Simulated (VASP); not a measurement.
## MnHg: single point with PBEsol

The system is MnHg.

```
Mn Hg
1.0
     3.35862    0.00000    0.00000
     0.00000    3.35862    0.00000
     0.00000    0.00000    3.35862
Mn Hg
1 1
Direct
  0.50000 0.50000 0.50000
  0.00000 0.00000 0.00000
```

| Property | Result |
| --- | --- |
| Program | VASP 6.6.1 |
| Task | single point |
| Functional | PBEsol |
| Potentials or basis | VASP PAW PBE potentials, release 64 (Mn_pv, Hg) |
| Cutoff | 500 eV |
| k mesh | 9 × 9 × 9 |
| Occupations | fermi-dirac, width 0.05 eV |
| Spin | collinear spin, ferromagnetic start |
| Starting moments | [2.8, 0.0] μB |

The pressure is -6.7 GPa, the net moment is 4.00 μB per cell and the site moments are Mn +3.89; Hg -0.05 μB. The valence electrons inside the program's atomic spheres are Mn 11.36; Hg 10.55.

Levels at points of the mesh, in eV from the Fermi level:
Spin up:
| k point | band 12 | band 13 | band 14 | band 15 | band 16 | band 17 |
| --- | --- | --- | --- | --- | --- | --- |
| (0.00, 0.00, 0.00) | -2.16 | -2.16 | -2.16 | 4.69 | 4.69 | 4.69 |
Spin down:
```
           k point  band 7  band 8  band 9  band 10  band 11  band 12  band 13  band 14  band 15  band 16
(0.00, 0.00, 0.00)   -6.94   -6.94   -6.94     0.32     0.32     1.45     1.45     1.45     5.11     5.11
```

It took 57 s on 1 thread of Intel Xeon 8481C (shared host), peak memory 0.18 GiB.

Caveat: the cell stands under tension; the PAW data sets were made with another functional, which shifts forces and pressure a little; spin-orbit coupling is left out, which moves the levels of the heavy elements.
